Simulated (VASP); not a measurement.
# ZnSe (Stilleite): single point with PBE

ZnSe (Stilleite):

```
CELL_PARAMETERS angstrom
-0.02834 2.83380 2.83380
2.83380 -0.02834 2.83380
2.80546 2.80546 0.00000
ATOMIC_POSITIONS crystal
Zn 0.00000 0.00000 0.00000
Se 0.25000 0.25000 0.25000
```

```json
{
  "Program": "VASP 6.6.1",
  "Task": "single point",
  "Functional": "PBE",
  "Potentials or basis": "VASP PAW PBE potentials, release 64 (Zn, Se)",
  "Cutoff": "500 eV",
  "k mesh": "6 × 6 × 6",
  "Occupations": "gaussian, width 0.02 eV",
  "Spin": "no spin polarisation"
}
```

```yaml
Pressure: 2.4 GPa
Largest_force: 0.117 eV/Å
Band_gap_on_the_k_mesh: 1.25 eV, direct
```

Forces in eV/Å, atoms in the order of the input:
```
Zn   0.000  0.000 -0.117
Se   0.000  0.000  0.117
```

Stress tensor (GPa, compression positive):
```
2.41 1.19 0.00
1.19 2.41 0.00
0.00 0.00 2.39
```

Levels at points of the mesh, in eV from the valence-band top:
| k point | band 6 | band 7 | band 8 | band 9 | band 10 | band 11 | band 12 | band 13 |
| --- | --- | --- | --- | --- | --- | --- | --- | --- |
| (0.00, 0.00, 0.00) | -6.22 | -0.07 | -0.04 | 0.00 | 1.25 | 5.63 | 5.77 | 5.90 |
| (0.50, 0.00, 0.00) | -6.06 | -5.26 | -0.87 | -0.86 | 2.56 | 6.31 | 6.45 | 8.53 |
| (0.50, 0.50, 0.00) | -6.04 | -4.79 | -2.31 | -2.13 | 2.92 | 3.45 | 10.70 | 11.19 |
| (0.00, 0.00, 0.50) | -6.05 | -5.27 | -0.95 | -0.94 | 2.45 | 6.23 | 6.37 | 8.55 |
| (0.50, 0.00, 0.50) | -6.04 | -4.79 | -2.22 | -2.22 | 2.94 | 3.42 | 10.63 | 11.20 |

Run time: 62 s on 1 thread of AMD EPYC 7R13 (shared host), peak memory 0.16 GiB.

Expect the measured gap to be larger: semilocal functionals such as PBE lack the derivative discontinuity.
